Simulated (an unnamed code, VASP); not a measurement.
Al: VASP beside the unnamed code

```
CELL_PARAMETERS angstrom
0.00000 1.99178 1.99178
1.99178 0.00000 1.99178
1.99178 1.99178 0.00000
ATOMIC_POSITIONS crystal
Al 0.00000 0.00000 0.00000
```

Alike in both runs: functional LDA; k mesh 18 × 18 × 18; occupations fermi-dirac, width 0.05 eV; no spin polarisation.

The unnamed code relaxed the structure, and its values are those at the end. VASP's run is a single point on that final structure, the one shown.

|  | VASP | unnamed code |
| --- | --- | --- |
| version | VASP 6.6.1 | unnamed code |
| potentials or method | VASP PAW LDA potentials, release 64 (Al) | PAW with the unnamed code's default frozen-core files, scalar-relativistic |
| plane-wave cutoff (eV) | 520 | 420 |
| valence electrons in the cell | 3 | 3 |

|  | VASP | unnamed code | unnamed code less VASP |
| --- | --- | --- | --- |
| pressure (GPa) | 0.1 | 0.0 | -0.07 |

LDA's correlation is that of Perdew and Zunger in VASP and of Perdew and Wang (1992) in the unnamed code.

Time and hardware:

|  | VASP | unnamed code |
| --- | --- | --- |
| wall time | not given | 15 s |
| run on | 1 core | 2 threads |
| processor | Intel Xeon Platinum 8375C (Ice Lake) | Intel Xeon Platinum 8259CL (Skylake/Cascade Lake) |
| launch command | `mpirun -np 1 vasp_std > vasp.out` | `dft run input.yaml --threads 2 --pin off --max-ram 4096MiB --backend cpu --events-out ev --progress --plain --runs-dir out` |

Each run was timed once on a shared host, so it is rough. The unnamed code's time covers its whole relaxation, of 6 steps. The unnamed code was a development build.
